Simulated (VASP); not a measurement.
# Sc3Al (P1) in VASP: further runs

The runs below take Sc3Al through single point, with PBEsol.

All numbers are computed with VASP 6.6.1; they aren't measurements. Logs are shortened: lines on timing, memory, paths and dates and some standing lists are left out, and cuts for length are marked.

**1. The cell of the first run**

The typed cell holds 4 atoms: a = 4.432 Å, b = 4.432 Å, c = 4.432 Å, α = 90.00°, β = 90.00°, γ = 90.00°.

**2. Single point, PBEsol**

Input file INCAR:

```
SYSTEM = Sc3Al
  PREC = Accurate
  ENCUT = 520
  EDIFF = 1E-7
  ISMEAR = -1
  SIGMA = 0.1
  LREAL = .FALSE.
  LASPH = .TRUE.
  NELM = 100
  ALGO = Normal
  ISIF = 2
  LWAVE = .FALSE.
  LCHARG = .FALSE.
  GGA = PS
  NBANDS = 26
```

Input file KPOINTS:

```
regular mesh
0
G
  4 4 4
  0 0 0
```

Input file POSCAR:

```
Sc3Al
1.0
    4.4319900000      0.0000000000      0.0000000000
    0.0000000000      4.4319900000      0.0000000000
    0.0000000000      0.0000000000      4.4319900000
Sc Al
3 1
Direct
    0.4941600000      0.9989900000      0.4762500000
    0.9882300000      0.4777000000      0.5086300000
    0.4956618386      0.4830900000      0.9930900000
    0.0011500000      0.0057400000      0.9906200000
```

Potentials or basis: VASP PAW PBE potentials, release 64 (Sc_sv, Al).

Run with:

```sh
cat potpaw_PBE.64/Sc_sv/POTCAR potpaw_PBE.64/Al/POTCAR > POTCAR
mpirun -np 1 vasp_std > vasp.out
```

OUTCAR:

```text
SYSTEM = Sc3Al
   PREC = Accurate
   ENCUT = 520
   EDIFF = 1E-7
   ISMEAR = -1
   LREAL = .FALSE.
   LASPH = .TRUE.
   NELM = 100
   ISIF = 2
   GGA = PS

 ion  position               nearest neighbor table
   1  0.494  0.999  0.476-   3 3.03   2 3.05   4 3.07   2 3.09   4 3.11   3 3.13   3 3.14   4 3.16
                             2 3.19   4 3.20   2 3.22   3 3.24
   2  0.988  0.478  0.509-   4 2.99   1 3.05   3 3.06   1 3.09   4 3.11   3 3.11   3 3.16   4 3.17
                             1 3.19   3 3.21   1 3.22   4 3.28
   3  0.496  0.483  0.993-   1 3.03   4 3.05   2 3.06   4 3.08   2 3.11   1 3.13   1 3.14   2 3.16
                             4 3.19   2 3.21   4 3.22   1 3.24
   4  0.001  0.006  0.991-   2 2.99   3 3.05   1 3.07   3 3.08   2 3.11   1 3.11   1 3.16   2 3.17
                             3 3.19   1 3.20   3 3.22   2 3.28

  LATTYP: Found a simple cubic cell.
 ALAT       =     4.4319900000

  Lattice vectors:

 A1 = (   4.4319900000,   0.0000000000,   0.0000000000)
 A2 = (   0.0000000000,   4.4319900000,   0.0000000000)
 A3 = (   0.0000000000,   0.0000000000,   4.4319900000)

Analysis of symmetry for initial positions (statically):
=====================================================================
 Subroutine PRICEL returns:
 Original cell was already a primitive cell.

 Routine SETGRP: Setting up the symmetry group for a
 simple cubic supercell.

 Subroutine GETGRP returns: Found  1 space group operations
 (whereof  1 operations were pure point group operations)
 out of a pool of 48 trial point group operations.

The static configuration has the point symmetry C_1 .

Analysis of symmetry for dynamics (positions and initial velocities):
=====================================================================
 Subroutine PRICEL returns:
 Original cell was already a primitive cell.

 Routine SETGRP: Setting up the symmetry group for a
 simple cubic supercell.

 Subroutine GETGRP returns: Found  1 space group operations
 (whereof  1 operations were pure point group operations)
 out of a pool of 48 trial point group operations.

The dynamic configuration has the point symmetry C_1 .

 Subroutine INISYM returns: Found  1 space group operations
 (whereof  1 operations are pure point group operations),
 and found     1 'primitive' translations

----------------------------------------------------------------------------------------

                                     Primitive cell

  volume of cell :      87.0555

  direct lattice vectors                    reciprocal lattice vectors
     4.431990000  0.000000000  0.000000000     0.225632278  0.000000000  0.000000000
     0.000000000  4.431990000  0.000000000     0.000000000  0.225632278  0.000000000
     0.000000000  0.000000000  4.431990000     0.000000000  0.000000000  0.225632278

  length of vectors
     4.431990000  4.431990000  4.431990000     0.225632278  0.225632278  0.225632278

  position of ions in fractional coordinates (direct lattice)
     0.494160000  0.998990000  0.476250000
     0.988230000  0.477700000  0.508630000
     0.495661839  0.483090000  0.993090000
     0.001150000  0.005740000  0.990620000

  ion indices of the primitive-cell ions
   primitive index   ion index
                 1           1
                 2           2
                 3           3
                 4           4

----------------------------------------------------------------------------------------

 KPOINTS: regular mesh

Automatic generation of k-mesh.
 Grid dimensions read from file:
 generate k-points for:    4    4    4

 Generating k-lattice:

  Cartesian coordinates                     Fractional coordinates (reciprocal lattice)
     0.056408070  0.000000000  0.000000000     0.250000000  0.000000000  0.000000000
     0.000000000  0.056408070  0.000000000     0.000000000  0.250000000  0.000000000
     0.000000000  0.000000000  0.056408070     0.000000000  0.000000000  0.250000000

  Length of vectors
     0.056408070  0.056408070  0.056408070

  Shift w.r.t. Gamma in fractional coordinates (k-lattice)
     0.000000000  0.000000000  0.000000000

 Subroutine IBZKPT returns following result:
 ===========================================

 Found     36 irreducible k-points:

 Following reciprocal coordinates:
            Coordinates               Weight
  0.000000  0.000000  0.000000      1.000000
  0.250000  0.000000  0.000000      2.000000
  0.000000  0.250000  0.000000      2.000000
  0.000000  0.000000  0.250000      2.000000
  0.500000  0.000000  0.000000      1.000000
  0.000000  0.500000  0.000000      1.000000
[... 16 lines left out ...]
  0.250000  0.250000  0.250000      2.000000
 -0.250000  0.250000  0.250000      2.000000
 [... further k-points ...]
   k-points           NKPTS =     36   k-points in BZ     NKDIM =     36   number of bands    NBANDS=     26
   number of dos      NEDOS =    301   number of ions     NIONS =      4
   total plane-waves  NPLWV =  46656
   dimension x,y,z NGX =    36 NGY =   36 NGZ =   36
   dimension x,y,z NGXF=    72 NGYF=   72 NGZF=   72
   ions per type =               3   1
   NGX,Y,Z   is equivalent  to a cutoff of  13.50, 13.50, 13.50 a.u.
   NGXF,Y,Z  is equivalent  to a cutoff of  27.01, 27.01, 27.01 a.u.
 SYSTEM =  Sc3Al
   PREC   = accura    normal or accurate (medium, high low for compatibility)
   ISTART =      0    job   : 0-new  1-cont  2-samecut
   ICHARG =      2    charge: 1-file 2-atom 10-const
   ISPIN  =      1    spin polarized calculation?
   LNONCOLLINEAR =      F non collinear calculations
   LSORBIT =      F    spin-orbit coupling
   LASPH  =      T    aspherical Exc in radial PAW
   ENCUT  =  520.0 eV  38.22 Ry    6.18 a.u.   8.24  8.24  8.24*2*pi/ulx,y,z
   NELM   =    100;   NELMIN=  2; NELMDL= -5     # of ELM steps
   EDIFF  = 0.1E-06   stopping-criterion for ELM
   LREAL  =      F    real-space projection
   EDIFFG = 0.1E-05   stopping-criterion for IOM
   NSW    =      0    number of steps for IOM
   IBRION =     -1    ionic relax: 0-MD 1-quasi-New 2-CG
   NFREE  =      0    steps in history (QN), initial steepest desc. (CG)
   ISIF   =      2    stress and relaxation
   ISYM   =      2    0-nonsym 1-usesym 2-fastsym
   POTIM  = 0.5000    time-step for ionic-motion
   TEBEG  =    0.0;   TEEND  =   0.0 temperature during run
   PSTRESS=    0.0 pullay stress
   NELECT =      36.0000    total number of electrons
   NUPDOWN=      -1.0000    fix difference up-down
   EMIN   =  10.00;   EMAX   =-10.00  energy-range for DOS
   EFERMI =   0.00;   METHOD = LEGACY
   ISMEAR =    -1;   SIGMA  =   0.10  broadening in eV -4-tet -1-fermi 0-gaus
   EFERMI_NEDOS =   21; number of points for ismear=-14 and -15
   IALGO  =     38    algorithm
   IMIX   =      4    mixing-type and parameters
     AMIX     =   0.40;   BMIX     =  1.00
     AMIX_MAG =   1.60;   BMIX_MAG =  1.00
  volume/ion in A,a.u.               =      21.76       146.87
  Fermi-wavevector in a.u.,A,eV,Ry     =   1.219673  2.304849 20.240071  1.487603
  Thomas-Fermi vector in A             =   2.354917
   LORBIT       =      0    0 simple, 1 ext, 2 COOP (PROOUT), +10 PAW based schemes
   GGA     = PS    functional components
   LHFCALC =     F    Hartree Fock is set to
   AEXX    =    0.0000 exact exchange contribution
   IVDW    =     0    specifies the selected vdW correction
   LEPSILON=     F    determine dielectric tensor
   LRPA    =     F    only Hartree local field effects (RPA)
 non-spin polarized calculation
  energy-cutoff  :      520.00
  volume of cell :       87.06
 maximum number of plane-waves:      2360
 NGX is ok and might be reduce to    36
   NGX = 17   NGY = 17   NGZ = 17

 number of electron      36.0000003 magnetization

 Free energy of the ion-electron system (eV)
  ---------------------------------------------------
  ext. energy  EPLUGINS =         0.00000000
  ---------------------------------------------------
  free energy    TOTEN  =       -24.94907800 eV

  energy without entropy =      -24.79320269  energy(sigma->0) =      -24.87114035

 E-fermi :   4.5733     XC(G=0): -10.1961

 val. band max:        4.5187598680   @ k =   0.2500  -0.2500   0.2500
 cond. band min:       4.6001086267   @ k =   0.2500  -0.2500   0.2500
 fundamental gap:      0.0813487587
 Fermi energy:         4.5732507596

 k-point     1 :       0.0000    0.0000    0.0000
  band No.  band energies     occupation
      1     -44.6166      2.00000
      2     -44.5151      2.00000
      3     -44.5119      2.00000
      4     -23.5168      2.00000
      5     -23.5145      2.00000
      6     -23.5071      2.00000
[... 18 lines left out ...]
     25       6.9718      0.00000
     26       8.0556      0.00000

 k-point     2 :       0.2500    0.0000    0.0000
  band No.  band energies     occupation
      1     -44.6038      2.00000
      2     -44.5256      2.00000
      3     -44.5139      2.00000
      4     -23.4863      2.00000
      5     -23.4845      2.00000
      6     -23.4569      2.00000
[... 18 lines left out ...]
     25       7.2839      0.00000
     26       7.5314      0.00000

 k-point     3 :       0.0000    0.2500    0.0000
  band No.  band energies     occupation
      1     -44.6038      2.00000
      2     -44.5278      2.00000
      3     -44.5117      2.00000
      4     -23.4858      2.00000
      5     -23.4826      2.00000
      6     -23.4584      2.00000
[... 18 lines left out ...]
     25       7.3073      0.00000
     26       7.5109      0.00000

 k-point     4 :       0.0000    0.0000    0.2500
  band No.  band energies     occupation
      1     -44.6036      2.00000
      2     -44.5280      2.00000
      3     -44.5117      2.00000
      4     -23.4854      2.00000
      5     -23.4807      2.00000
      6     -23.4589      2.00000
[... 18 lines left out ...]
     25       7.2761      0.00000
     26       7.5066      0.00000
[... 496 lines left out ...]
      1     -44.5560      2.00000
      2     -44.5458      2.00000
      3     -44.5405      2.00000
      4     -23.4974      2.00000
      5     -23.4714      2.00000
      6     -23.3334      2.00000
[... 18 lines left out ...]
     25       6.8297      0.00000
     26       6.8865      0.00000

 k-point    23 :       0.2500    0.2500    0.2500
  band No.  band energies     occupation
      1     -44.5828      2.00000
      2     -44.5344      2.00000
      3     -44.5255      2.00000
      4     -23.5519      2.00000
      5     -23.4027      2.00000
      6     -23.3952      2.00000
[... 18 lines left out ...]
     25       7.1130      0.00000
     26       7.2325      0.00000

 k-point    24 :      -0.2500    0.2500    0.2500
  band No.  band energies     occupation
      1     -44.5827      2.00000
      2     -44.5347      2.00000
      3     -44.5252      2.00000
      4     -23.5516      2.00000
      5     -23.4039      2.00000
      6     -23.3945      2.00000
[... 18 lines left out ...]
     25       7.1244      0.00000
     26       7.2205      0.00000

 [... further k-points ...]

------------------------ aborting loop because EDIFF is reached ----------------------------------------

  FORCE on cell =-STRESS in cart. coord.  units (eV):
  Direction    XX          YY          ZZ          XY          YZ          ZX
  --------------------------------------------------------------------------------------
  -------------------------------------------------------------------------------------
  Total       -1.1539731     -1.0880658     -1.0818191      0.0344089     -0.1711958      0.0127132
  in kB      -21.2378209    -20.0248578    -19.9098930      0.6332650     -3.1507015      0.2339741
  external PRESSURE =     -20.3908572 kB  Pullay stress =       0.0000000 kB

 VOLUME and BASIS-vectors are now :
 -----------------------------------------------------------------------------
  energy-cutoff  :      520.00
  volume of cell :       87.06
      direct lattice vectors                 reciprocal lattice vectors
     4.431990000  0.000000000  0.000000000     0.225632278  0.000000000  0.000000000
     0.000000000  4.431990000  0.000000000     0.000000000  0.225632278  0.000000000
     0.000000000  0.000000000  4.431990000     0.000000000  0.000000000  0.225632278

 POSITION                                       TOTAL-FORCE (eV/Angst)
 -----------------------------------------------------------------------------------
      2.19011      4.42751      2.11074        -0.030600     -0.412432      0.401049
      4.37983      2.11716      2.25424         0.250063      0.432956     -0.414932
      2.19677      2.14105      4.40136        -0.068261      0.295358     -0.031206
      0.00510      0.02544      4.39042        -0.151202     -0.315882      0.045089
 -----------------------------------------------------------------------------------
    total drift:                               -0.000234     -0.000319      0.000047

  FREE ENERGIE OF THE ION-ELECTRON SYSTEM (eV)
  ---------------------------------------------------
  free  energy   TOTEN  =       -24.9490780022 eV

  energy  without entropy=      -24.7932026936  energy(sigma->0) =      -24.87114035
```

Wall time 37 s (1 thread of Intel Xeon 6975P-C (Granite Rapids), shared host); peak memory 0.23 GiB.

Results:

```
Free energy            : -24.9491 eV
Pressure               : -2.0 GPa
Largest force          : 0.650 eV/Å
Band gap on the k mesh : zero (bands 18 and 19 overlap by 1.31 eV)
```

Forces on the atoms (eV/Å):
```
Sc  -0.031 -0.412  0.401
Sc   0.250  0.433 -0.415
Sc  -0.068  0.295 -0.031
Al  -0.151 -0.316  0.045
```

Stress tensor (GPa, compression positive):
```
-2.12  0.06  0.02
 0.06 -2.00 -0.32
 0.02 -0.32 -1.99
```

Levels at points of the mesh, in eV from the Fermi level:
| k point | band 14 | band 15 | band 16 | band 17 | band 18 | band 19 | band 20 | band 21 | band 22 | band 23 |
| --- | --- | --- | --- | --- | --- | --- | --- | --- | --- | --- |
| (0.00, 0.00, 0.00) | -2.47 | -1.02 | -0.98 | -0.39 | -0.38 | -0.37 | 0.65 | 0.65 | 0.68 | 2.35 |
| (0.50, 0.00, 0.00) | -4.00 | -1.29 | -0.81 | -0.76 | 0.10 | 0.24 | 0.87 | 0.91 | 1.54 | 1.60 |
| (0.00, 0.50, 0.00) | -4.00 | -1.29 | -0.79 | -0.77 | 0.09 | 0.22 | 0.89 | 0.91 | 1.52 | 1.56 |
| (0.00, 0.00, 0.50) | -4.00 | -1.27 | -0.78 | -0.76 | 0.14 | 0.20 | 0.87 | 0.89 | 1.59 | 1.64 |
| (0.50, 0.50, 0.00) | -2.76 | -2.76 | -1.49 | -0.89 | 0.24 | 0.51 | 0.52 | 1.11 | 1.13 | 1.74 |
| (0.00, 0.50, 0.50) | -2.76 | -2.76 | -1.49 | -0.92 | 0.23 | 0.48 | 0.48 | 1.11 | 1.15 | 1.76 |
| (0.50, 0.00, 0.50) | -2.76 | -2.76 | -1.49 | -0.89 | 0.22 | 0.46 | 0.47 | 1.14 | 1.17 | 1.80 |
| (0.50, 0.50, 0.50) | -1.49 | -1.48 | -1.46 | -1.10 | -1.08 | -1.07 | 0.44 | 1.41 | 1.46 | 1.46 |

Caveat: the PAW data sets were made with another functional, which shifts forces and pressure a little.

**3. Single point, PBEsol**

Input file INCAR:

```
PREC = Accurate ; ENCUT = 520
EDIFF = 1E-6 ; ISMEAR = -1
SIGMA = 0.1 ; LREAL = F
LASPH = T ; NELM = 60
ALGO = Normal ; ISIF = 2
LWAVE = F ; LCHARG = F
GGA = PS ; NBANDS = 26
```

Input file KPOINTS:

```
regular mesh
0
Gamma
  4 4 4
```

POSCAR: that of step 2 with these lines changed.

```diff
@@ -10,3 +10,3 @@
     0.9882300000      0.4777000000      0.5086300000
-    0.4956618386      0.4830900000      0.9930900000
+    0.4922773544      0.4830900000      0.9930900000
     0.0011500000      0.0057400000      0.9906200000
```

Potentials or basis: VASP PAW PBE potentials, release 64 (Sc_sv, Al).

Run with:

```sh
cat potpaw_PBE.64/Sc_sv/POTCAR potpaw_PBE.64/Al/POTCAR > POTCAR
mpirun -np 1 vasp_std > vasp.out
```

Wall time 35 s (1 thread of Intel Xeon 6975P-C (Granite Rapids), shared host); peak memory 0.23 GiB.

It converged, with:

* Free energy: -24.9496 eV
* Pressure: -2.0 GPa
* Largest force: 0.634 eV/Å
* Band gap on the k mesh: zero (bands 18 and 19 overlap by 1.31 eV)

Forces on the atoms (eV/Å):
```
Sc  -0.043 -0.412  0.401
Sc   0.208  0.433 -0.415
Sc   0.004  0.296 -0.031
Al  -0.170 -0.317  0.045
```

Stress tensor (GPa, compression positive):
```
-2.12  0.10  0.06
 0.10 -1.99 -0.32
 0.06 -0.32 -2.00
```

Levels at points of the mesh, in eV from the Fermi level:
```csv
k point,band 15,band 16,band 17,band 18,band 19,band 20,band 21,band 22
"(0.00, 0.00, 0.00)",-1.02,-0.98,-0.39,-0.38,-0.37,0.65,0.65,0.68
"(0.50, 0.00, 0.00)",-1.29,-0.81,-0.76,0.10,0.24,0.87,0.91,1.54
"(0.00, 0.50, 0.00)",-1.29,-0.79,-0.77,0.09,0.22,0.89,0.91,1.52
"(0.00, 0.00, 0.50)",-1.27,-0.78,-0.76,0.14,0.20,0.86,0.89,1.59
"(0.50, 0.50, 0.00)",-2.76,-1.49,-0.89,0.24,0.51,0.52,1.12,1.13
"(0.00, 0.50, 0.50)",-2.76,-1.49,-0.92,0.23,0.48,0.49,1.11,1.15
"(0.50, 0.00, 0.50)",-2.76,-1.49,-0.89,0.22,0.46,0.47,1.14,1.17
"(0.50, 0.50, 0.50)",-1.48,-1.46,-1.10,-1.07,-1.07,0.44,1.41,1.46
```

Caveat: the PAW data sets were made with another functional, which shifts forces and pressure a little.
